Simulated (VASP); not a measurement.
Set up this calculation in VASP 6.6.1, as the native input.

```yaml
Task: single point
Functional: PBE
Dispersion: D3(BJ)
Potentials_or_basis: VASP PAW PBE potentials, release 64 (Pb_d, Se)
Cutoff: 500 eV
k_mesh: 10 × 10 × 10
Occupations: gaussian, width 0.01 eV
Spin: no spin polarisation
Dipole_correction: no
Further_INCAR_settings: ALGO = Normal; EDIFF = 1e-06; NBANDS = 17
```

The structure of PbSe lies in POSCAR:

```
PbSe
1.0
    0.0000000000      3.0361180358      3.0361180358
    3.0361180358      0.0000000000      3.0361180358
    3.0361180358      3.0361180358      0.0000000000
Pb Se
1 1
Direct
    0.0000000000      0.0000000000      0.0000000000
    0.5000000000      0.5000000000      0.5000000000
```

The input as run:

INCAR

```
SYSTEM = PbSe
  PREC = Accurate
  ENCUT = 500
  EDIFF = 1E-6
  ISMEAR = 0
  SIGMA = 0.01
  LREAL = .False.
  LASPH = .True.
  NELM = 120
  ALGO = Normal
  ISIF = 2
  LWAVE = .False.
  LCHARG = .False.
  GGA = PE
  IVDW = 12
  NBANDS = 17
  GGA_COMPAT = .False.
```

KPOINTS

```
Automatic mesh
0
Gamma
  10 10 10
  0 0 0
```

Potentials or basis: VASP PAW PBE potentials, release 64 (Pb_d, Se).

Command:

```sh
$ cat potpaw_PBE.64/Pb_d/POTCAR potpaw_PBE.64/Se/POTCAR > POTCAR
$ mpirun -np 1 vasp_std > vasp.out
```

Results of the run:

- Pressure: 1.7 GPa
- Band gap on the k mesh: 0.21 eV
- Dispersion energy per atom: -0.378 eV

Caveat: spin-orbit coupling is left out, which moves the levels of the heavy elements.

Run time: 22 s on 1 thread of Intel Xeon 8481C, on a shared host, peak memory 0.21 GiB.
